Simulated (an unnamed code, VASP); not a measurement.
# One calculation of Li2B2C, two programs

```
CELL_PARAMETERS angstrom
-1.44396 1.44396 4.97557
1.44396 -1.44396 4.97557
1.44396 1.44396 -4.97557
ATOMIC_POSITIONS crystal
Li 0.25000 0.75000 0.50000
Li 0.75000 0.25000 0.50000
B 0.42026 0.42026 0.00000
B 0.57974 0.57974 0.00000
C 0.00000 0.00000 0.00000
```

Alike in both runs: functional PBE; k mesh 6 × 6 × 6; occupations gaussian, width 0.1 eV; no spin polarisation.

The unnamed code relaxed the structure, and its values are those at the end. VASP's run is a single point on that final structure, the one shown.

```csv
,VASP,unnamed code
version,VASP 6.6.1,unnamed code
potentials or method,"VASP PAW PBE potentials, release 64 (Li_sv, B, C)","scalar-relativistic, plane waves, PAW"
plane-wave cutoff (eV),520,420
valence electrons in the cell,16,16
```

```tsv
	VASP	unnamed code	unnamed code less VASP
gap on the k mesh at the Fermi level (eV)	none	none	-
rms of the force components (eV/Å)	0.006	0.005	-0.0007
```

A gap of «none» marks a metal or a gap that the smearing closes. With one functional, cell and mesh, what is left measures potentials, basis and numerics.

The k mesh is coarse, so the values compare programs but aren't converged. Noted on VASP's run: the cutoff is under 1.25 times that of the potentials, so the pressure is a little rough.

Time and hardware:

- unnamed code: 33 s of wall time on 1 thread of an Arm Neoverse V1, started by `dft run input.yaml --threads 1 --pin off --max-ram 2560MiB --backend cpu --events-out ev --progress --plain --runs-dir out`.

Each run was timed once on a host shared with other jobs, which can slow it. The unnamed code's time covers its whole relaxation, of 15 steps. The unnamed code was a development build. These times show the scale of the cost.
